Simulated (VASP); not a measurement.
# HfCl5 (R-3m) in VASP: a series of runs, part 2 of 2

VASP 6.6.1.

### Step 3. Single point, PBE

This run uses another cell than the first one, of 30.75 Å³/atom.

File INCAR:

```
SYSTEM = HfCl5
PREC = Accurate
ENCUT = 520
EDIFF = 1E-7
ISMEAR = 0
SIGMA = 0.1
LREAL = .FALSE.
LASPH = .TRUE.
NELM = 100
ALGO = Normal
ISIF = 2
LWAVE = .FALSE.
LCHARG = .TRUE.
GGA = PE
LELF = .TRUE.
LVHAR = .TRUE.
NBANDS = 32
```

File KPOINTS:

```
Automatic mesh
0
G
  3 3 3
  0 0 0
```

File POSCAR:

```
HfCl5
1.0
    2.8264440157      1.6318482133      6.6661424095
   -2.8264440157      1.6318482133      6.6661424095
    0.0000000000     -3.2636964266      6.6661424095
Hf Cl
1 5
Direct
    0.5000000000      0.5000000000      0.5000000000
    0.0000000000      0.0000000000      0.5000000000
    0.5000000000      0.0000000000      0.0000000000
    0.0000000000      0.5000000000      0.0000000000
    0.3834413736      0.3834413736      0.3834413736
    0.6165586264      0.6165586264      0.6165586264
```

Potentials or basis: VASP PAW PBE potentials, release 64 (Hf_pv, Cl).

Launch:

```
cat potpaw_PBE.64/Hf_pv/POTCAR potpaw_PBE.64/Cl/POTCAR > POTCAR
mpirun -np 1 vasp_std > vasp.out
```

Run time: 2.5 min. Hardware: 1 thread of AMD EPYC 7R43 (Zen 3), shared host; peak memory 0.37 GiB.

It converged, with:

```
Free energy            : -25.4565 eV
Pressure               : -0.3 GPa
Largest force          : 0.110 eV/Å
Band gap on the k mesh : zero (an odd number of electrons rules out a gap without spin polarisation)
```

Forces on the atoms (eV/Å):
```
Hf   0.000  0.000  0.000
Cl   0.000  0.000  0.000
Cl   0.000  0.000  0.000
Cl   0.000  0.000  0.000
Cl   0.000  0.000  0.110
Cl   0.000  0.000 -0.110
```

Levels at points of the mesh, in eV from the Fermi level:
| k point | band 19 | band 20 | band 21 | band 22 | band 23 | band 24 | band 25 | band 26 | band 27 | band 28 |
| --- | --- | --- | --- | --- | --- | --- | --- | --- | --- | --- |
| (0.00, 0.00, 0.00) | -1.69 | -1.69 | -1.35 | 0.27 | 0.27 | 1.49 | 1.53 | 1.53 | 2.27 | 2.27 |

Caveat: the k points lie up to 0.44 Å⁻¹ apart, too coarse for converged energies and pressures of a metal; spin-orbit coupling is left out, which moves the levels of the heavy elements; an odd number of electrons without spin polarisation forces a metal; a magnetic or distorted state may lie lower.

### Step 4. Relaxation of cell and atoms, PBE

File INCAR:

```
SYSTEM = HfCl5
PREC     = Accurate       ! precision mode
ENCUT    = 600            ! plane-wave cutoff, eV
EDIFF    = 1E-7           ! SCF threshold, eV
ISMEAR   = 0              ! smearing method
SIGMA    = 0.1            ! smearing width, eV
LREAL    = .False.        ! projectors in reciprocal space
LASPH    = .True.         ! aspherical terms in the spheres
NELM     = 100            ! most SCF steps
ALGO     = Normal         ! electronic algorithm
ISIF     = 3              ! what is computed and relaxed
LWAVE    = .False.        ! write WAVECAR
LCHARG   = .False.        ! write CHGCAR
GGA      = PE             ! functional
IBRION   = 2              ! ionic algorithm
NSW      = 90             ! ionic steps
EDIFFG   = -0.04          ! ionic threshold
```

File KPOINTS:

```
regular mesh
0
Gamma
  3 3 3
  0 0 0
```

File POSCAR:

```
HfCl5
1.0
    3.2882904700      1.8984953900      4.4257213100
   -3.2882904700      1.8984953900      4.4257213100
    0.0000000000     -3.7969907800      4.4257213100
Hf Cl
1 5
Direct
    0.5000000000      0.5000000000      0.5000000000
    0.0000000000      0.0000000000      0.5000000000
    0.5000000000      0.0000000000      0.0000000000
    0.0000000000      0.5000000000      0.0000000000
    0.3239916700      0.3239916700      0.3239916700
    0.6760083300      0.6760083300      0.6760083300
```

Launch:

```
cat potpaw_PBE.64/Hf_pv/POTCAR potpaw_PBE.64/Cl/POTCAR > POTCAR
mpirun -np 1 vasp_std > vasp.out
```

Run time: 31 min. Hardware: 1 thread of AMD EPYC 7R43 (Zen 3), shared host; peak memory 0.35 GiB.

It converged, with:

- Free energy: -25.4259 eV
- Relaxed volume: 30.86 Å³/atom
- Relaxed cell: a = 7.451 Å, b = 7.451 Å, c = 7.451 Å, α = 44.56°, β = 44.56°, γ = 44.56°
- Space group after relaxing (to 0.1 Å): R-3m (No. 166)
- Energy gained by relaxing: 581.5 meV/atom
- Ionic steps: 29
- Pressure after relaxing: -0.1 GPa
- Largest force after relaxing: 0.005 eV/Å
- Band gap on the k mesh: zero (an odd number of electrons rules out a gap without spin polarisation)

Forces in eV/Å, atoms in the order of the input:
```
Hf   0.000  0.000  0.000
Cl   0.000  0.000  0.000
Cl   0.000  0.000  0.000
Cl   0.000  0.000  0.000
Cl   0.000  0.000 -0.005
Cl   0.000  0.000  0.005
```

Step by step:
| step | energy change (eV) | largest force (eV/Å) | pressure (GPa) | volume (Å³) |
| --- | --- | --- | --- | --- |
| 1 | 0.0000 | 2.2554 | -1.78 | 165.77 |
| 2 | -1.0436 | 1.6797 | -0.80 | 158.22 |
| 3 | -2.4170 | 3.0472 | 11.23 | 133.84 |
| 4 | -2.5366 | 1.8336 | 6.55 | 139.74 |
| 5 | -2.9025 | 0.8205 | 5.10 | 140.41 |
| 6 | -3.0805 | 0.2280 | 4.25 | 140.94 |
| 7 | -3.0808 | 0.3360 | 4.22 | 140.97 |
| 8 | -3.1474 | 0.4757 | 2.97 | 143.76 |
| 9 | -3.2350 | 0.8579 | -0.09 | 152.05 |
| 10 | -3.2359 | 0.8963 | -0.37 | 152.94 |
| 11 | -3.2605 | 0.6079 | -0.11 | 153.62 |
| 12 | -3.2746 | 0.1600 | 0.31 | 154.59 |
| 13 | -3.2968 | 0.1564 | 0.23 | 155.64 |
| 14 | -3.3517 | 0.1371 | 0.05 | 158.77 |
| 15 | -3.4236 | 0.0631 | -0.03 | 164.98 |
| 16 | -3.4798 | 0.3159 | 0.52 | 177.14 |
| 17 | -3.1070 | 2.4988 | 3.33 | 200.44 |
| 18 | -3.3880 | 1.4796 | 2.18 | 181.62 |
| 19 | -3.4041 | 1.3450 | 1.97 | 182.66 |
| 20 | -3.4397 | 0.9702 | 1.38 | 185.76 |
| 21 | -3.4604 | 0.3218 | 0.35 | 191.95 |
| 22 | -3.4611 | 0.3994 | 0.47 | 191.18 |
| 23 | -3.4630 | 0.3936 | 0.45 | 190.92 |
| 24 | -3.4681 | 0.3768 | 0.41 | 190.14 |
| 25 | -3.4760 | 0.3476 | 0.32 | 188.57 |
| 26 | -3.4832 | 0.3069 | 0.16 | 185.38 |
| 27 | -3.4884 | 0.0398 | -0.17 | 185.56 |
| 28 | -3.4885 | 0.0012 | -0.23 | 185.59 |
| 29 | -3.4891 | 0.0049 | -0.14 | 185.14 |

Final structure:
```yaml
crystal:
  lattice:
    - [2.82459, 1.63078, 6.69876]
    - [-2.82459, 1.63078, 6.69876]
    - [0.00000, -3.26155, 6.69876]
  atoms:
    - { symbol: Hf, position: [0.50000, 0.50000, 0.50000] }
    - { symbol: Cl, position: [0.00000, 0.00000, 0.50000] }
    - { symbol: Cl, position: [0.50000, 0.00000, 0.00000] }
    - { symbol: Cl, position: [0.00000, 0.50000, 0.00000] }
    - { symbol: Cl, position: [0.38433, 0.38433, 0.38433] }
    - { symbol: Cl, position: [0.61567, 0.61567, 0.61567] }
```

Levels at points of the mesh, in eV from the Fermi level:
| k point | band 19 | band 20 | band 21 | band 22 | band 23 | band 24 | band 25 | band 26 | band 27 |
| --- | --- | --- | --- | --- | --- | --- | --- | --- | --- |
| (0.00, 0.00, 0.00) | -1.72 | -1.72 | -1.36 | 0.27 | 0.27 | 1.49 | 1.53 | 1.53 | 2.29 |

Caveat: the k points lie up to 0.44 Å⁻¹ apart in the final cell, too coarse for converged energies and pressures of a metal; a cell axis changed by over 15 % at a fixed basis, so the end point is rough; spin-orbit coupling is left out, which moves the levels of the heavy elements; an odd number of electrons without spin polarisation forces a metal; a magnetic or distorted state may lie lower.

### Step 5. Single point, PBE

This run uses another cell than the first one, of 30.75 Å³/atom.

File INCAR:

```
PREC = Accurate
ENCUT = 520
EDIFF = 1E-6
ISMEAR = 0
SIGMA = 0.1
LREAL = F
LASPH = T
NELM = 80
ALGO = Normal
ISIF = 2
LWAVE = F
LCHARG = F
GGA = PE
NBANDS = 32
```

File KPOINTS:

```
Automatic mesh
0
Gamma
  6 6 6
```

File POSCAR:

```
HfCl5
1.0
    2.8264440157      1.6318482133      6.6661424095
   -2.8264440157      1.6318482133      6.6661424095
    0.0000000000     -3.2636964266      6.6661424095
Hf Cl
1 5
Direct
    0.5000000000      0.5000000000      0.5000000000
    0.0000000000      0.0000000000      0.5000000000
    0.5000000000      0.0000000000      0.0000000000
    0.0000000000      0.5000000000      0.0000000000
    0.3834413736      0.3834413736      0.3834413736
    0.6165586264      0.6165586264      0.6165586264
```

Launch:

```
cat potpaw_PBE.64/Hf_pv/POTCAR potpaw_PBE.64/Cl/POTCAR > POTCAR
mpirun -np 1 vasp_std > vasp.out
```

It took 14 min on 1 thread of AMD EPYC 7R43 (Zen 3), shared host; peak memory 0.44 GiB.

The run converged. Its results:

```
Free energy            : -25.4165 eV
Pressure               : -0.2 GPa
Largest force          : 0.106 eV/Å
Band gap on the k mesh : zero (an odd number of electrons rules out a gap without spin polarisation)
```

Forces on the atoms (eV/Å):
```
Hf   0.000  0.000  0.000
Cl   0.000  0.000  0.000
Cl   0.000  0.000  0.000
Cl   0.000  0.000  0.000
Cl   0.000  0.000  0.106
Cl   0.000  0.000 -0.106
```

Levels at points of the mesh, in eV from the Fermi level:
| k point | band 19 | band 20 | band 21 | band 22 | band 23 | band 24 | band 25 | band 26 |
| --- | --- | --- | --- | --- | --- | --- | --- | --- |
| (0.00, 0.00, 0.00) | -1.57 | -1.57 | -1.25 | 0.38 | 0.38 | 1.62 | 1.67 | 1.67 |
| (0.50, 0.00, 0.00) | -1.73 | -1.55 | -1.50 | -1.40 | 0.01 | 1.90 | 2.58 | 3.03 |
| (0.50, 0.50, 0.00) | -1.94 | -1.70 | -1.66 | -1.33 | 0.01 | 1.90 | 2.84 | 2.88 |
| (0.50, 0.50, 0.50) | -1.69 | -1.69 | -1.25 | 0.37 | 0.37 | 1.62 | 1.67 | 1.67 |

Caveat: spin-orbit coupling is left out, which moves the levels of the heavy elements; an odd number of electrons without spin polarisation forces a metal; a magnetic or distorted state may lie lower.

### Step 6. Relaxation of cell and atoms, PBE

This run uses another cell than the first one, of 30.75 Å³/atom.

File INCAR:

```
ALGO = Normal ; EDIFF = 1E-7
EDIFFG = -0.04 ; ENCUT = 600
GGA = PE ; IBRION = 2
ISIF = 3 ; ISMEAR = 0
LASPH = T ; LCHARG = F
LREAL = F ; LWAVE = F
NELM = 60 ; NSW = 90
PREC = Accurate ; SIGMA = 0.1
```

File KPOINTS:

```
k-points
0
Gamma
  6 6 6
```

POSCAR is that of step 5.

Potentials or basis: VASP PAW PBE potentials, release 64 (Hf_pv, Cl).

Launch:

```
cat potpaw_PBE.64/Hf_pv/POTCAR potpaw_PBE.64/Cl/POTCAR > POTCAR
mpirun -np 1 vasp_std > vasp.out
```

It took 25 min on 1 thread of AMD EPYC 7R43 (Zen 3), shared host; peak memory 0.52 GiB.

It converged, with:

* Free energy: -25.4184 eV
* Relaxed volume: 30.65 Å³/atom
* Relaxed cell: a = 7.415 Å, b = 7.415 Å, c = 7.415 Å, α = 44.77°, β = 44.77°, γ = 44.77°
* Space group after relaxing (to 0.1 Å): R-3m (No. 166)
* Energy gained by relaxing: 0.1 meV/atom
* Ionic steps: 3
* Pressure after relaxing: 0.0 GPa
* Largest force after relaxing: 0.011 eV/Å
* Band gap on the k mesh: zero (an odd number of electrons rules out a gap without spin polarisation)

Forces in eV/Å, atoms in the order of the input:
```
Hf   0.000  0.000  0.000
Cl   0.000  0.000  0.000
Cl   0.000  0.000  0.000
Cl   0.000  0.000  0.000
Cl   0.000  0.000  0.011
Cl   0.000  0.000 -0.011
```

Stress tensor (GPa, compression positive):
```
-0.07  0.00  0.00
 0.00 -0.07  0.00
 0.00  0.00  0.20
```

The path:
```tsv
step	energy change (eV)	largest force (eV/Å)	pressure (GPa)	volume (Å³)
1	0.0000	0.1056	-0.19	184.48
2	-0.0003	0.0574	0.17	183.51
3	-0.0007	0.0109	0.02	183.91
```

Final structure:
```
Hf Cl
1.0
     2.82353    1.63016    6.65941
    -2.82353    1.63016    6.65941
     0.00000   -3.26033    6.65941
Hf Cl
1 5
Direct
  0.50000 0.50000 0.50000
  0.00000 0.00000 0.50000
  0.50000 0.00000 0.00000
  0.00000 0.50000 0.00000
  0.38359 0.38359 0.38359
  0.61641 0.61641 0.61641
```

Levels at points of the mesh, in eV from the Fermi level:
```tsv
k point	band 19	band 20	band 21	band 22	band 23	band 24	band 25	band 26
(0.00, 0.00, 0.00)	-1.59	-1.59	-1.25	0.38	0.38	1.62	1.67	1.67
(0.50, 0.00, 0.00)	-1.74	-1.56	-1.52	-1.41	0.01	1.91	2.59	3.04
(0.50, 0.50, 0.00)	-1.96	-1.72	-1.67	-1.34	0.01	1.91	2.85	2.88
(0.50, 0.50, 0.50)	-1.70	-1.70	-1.25	0.37	0.37	1.62	1.67	1.67
```

Caveat: spin-orbit coupling is left out, which moves the levels of the heavy elements; an odd number of electrons without spin polarisation forces a metal; a magnetic or distorted state may lie lower.

### Step 7. The runs side by side

```tsv
task	cell	k mesh	cutoff (eV)	gap on the mesh (eV)	pressure (GPa)	relaxed volume (Å³/atom)	largest force (eV/Å)
single point	a = 5.831 Å, angles 68.7°, 6 atoms, atomic positions A	3 × 3 × 3	520	none	-1.8	-	2.26
single point	a = 7.422 Å, angles 44.8°, 6 atoms, atomic positions B	3 × 3 × 3	520	none	-0.3	-	0.11
relaxation of cell and atoms	relaxed from a = 5.831 Å, angles 68.7°, 6 atoms, atomic positions A	3 × 3 × 3	600	none	-0.1	30.86	-
single point	a = 7.422 Å, angles 44.8°, 6 atoms, atomic positions B	6 × 6 × 6	520	none	-0.2	-	0.11
relaxation of cell and atoms	relaxed from a = 7.422 Å, angles 44.8°, 6 atoms, atomic positions B	6 × 6 × 6	600	none	0.0	30.65	0.01
```

Alike in all rows: level PBE; potentials or basis VASP PAW PBE potentials, release 64 (Hf_pv, Cl); no spin polarisation; smearing gaussian 0.1 eV.

Caveats: some runs use coarse meshes; spin-orbit coupling is left out, which moves the levels of the heavy elements; an odd number of electrons without spin polarisation forces a metal; a magnetic or distorted state may lie lower; a cell axis changed by over 15 % at a fixed basis, so the end point is rough (at least some runs).

Absolute energies hang on the potentials; compare differences alone.
